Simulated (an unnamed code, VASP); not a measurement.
TiC: VASP beside the unnamed code

INCAR

```
SYSTEM = TiC
PREC = Accurate ; ENCUT = 520
EDIFF = 1E-7 ; ISMEAR = 0
SIGMA = 0.15 ; LREAL = .False.
LASPH = .True. ; NELM = 60
ALGO = Normal ; ISIF = 2
LWAVE = .False. ; LCHARG = .True.
GGA = PS ; LELF = .True.
LVHAR = .True. ; NBANDS = 15
```

KPOINTS

```
Automatic mesh
0
Gamma
  18 18 18
  0 0 0
```

POSCAR

```
TiC
1.0
    0.0000000000      2.1640000000      2.1640000000
    2.1640000000      0.0000000000      2.1640000000
    2.1640000000      2.1640000000      0.0000000000
Ti C
1 1
Direct
    0.0462107209      0.0462107209     -0.0462107209
    0.5000000000      0.5000000000      0.5000000000
```

Input for the unnamed code:

```yaml
crystal:
  lattice:
    - [0.0, 2.164, 2.164]
    - [2.164, 0.0, 2.164]
    - [2.164, 2.164, 0.0]
  atoms:
    - { symbol: Ti, position: [0.0462107209, 0.0462107209, -0.0462107209] }
    - { symbol: C, position: [0.5, 0.5, 0.5] }
basis:
  ecutwfc: 420
kpoints:
  mp_grid: { grid: [18, 18, 18] }
hamiltonian:
  xc: pbesol
scf:
  occupations: { method: gaussian, width: 0.15 }
output:
  forces: true
  stress: true
  eigenvalues: true
```

Change from the starting cell: all Ti atoms moved -0.200 Å, as atom 1 towards its neighbour atom 2 (C) at 2.164 Å.

Alike in both runs: task single point; functional PBEsol; k mesh 18 × 18 × 18; occupations gaussian, width 0.15 eV; no spin polarisation.

```csv
,VASP,unnamed code
version,VASP 6.6.1,unnamed code
potentials or method,"VASP PAW PBE potentials, release 64 (Ti_sv, C)","scalar-relativistic, plane waves, PAW"
plane-wave cutoff (eV),520,420
valence electrons in the cell,16,16
```

The unnamed code gave:

* gap on the k mesh at the Fermi level (eV): none
* pressure (GPa): -1.2
* traceless stress, the component that is largest in VASP (GPa): 8.38
* rms of the force components (eV/Å): 1.141

Task: What did VASP give for the same quantities?

Result: gap on the k mesh at the Fermi level (eV): none; pressure (GPa): -1.0; traceless stress, the component that is largest in VASP (GPa): 8.46; rms of the force components (eV/Å): 1.147.

VASP's potentials were made for PBE, not for PBEsol. Atom by atom the forces differ by 0.005 eV/Å (rms over components). A gap of «none» marks a metal or a gap that the smearing closes.

Time and hardware:

|  | VASP | unnamed code |
| --- | --- | --- |
| wall time | not given | 26 s |
| run on | 1 core | 1 thread |
| processor | AMD EPYC 7R13 (Zen 3) | Intel Xeon at 2.5 GHz (Skylake/Cascade Lake) |
| launch command | `mpirun -np 1 vasp_std > vasp.out` | `dft run input.yaml --threads 1 --pin off --max-ram 2560MiB --backend cpu --events-out ev --progress --plain --runs-dir out` |

Each run was timed once on a host shared with other jobs, which can slow it. A run may also have computed things that aren't shown. The unnamed code was a development build.
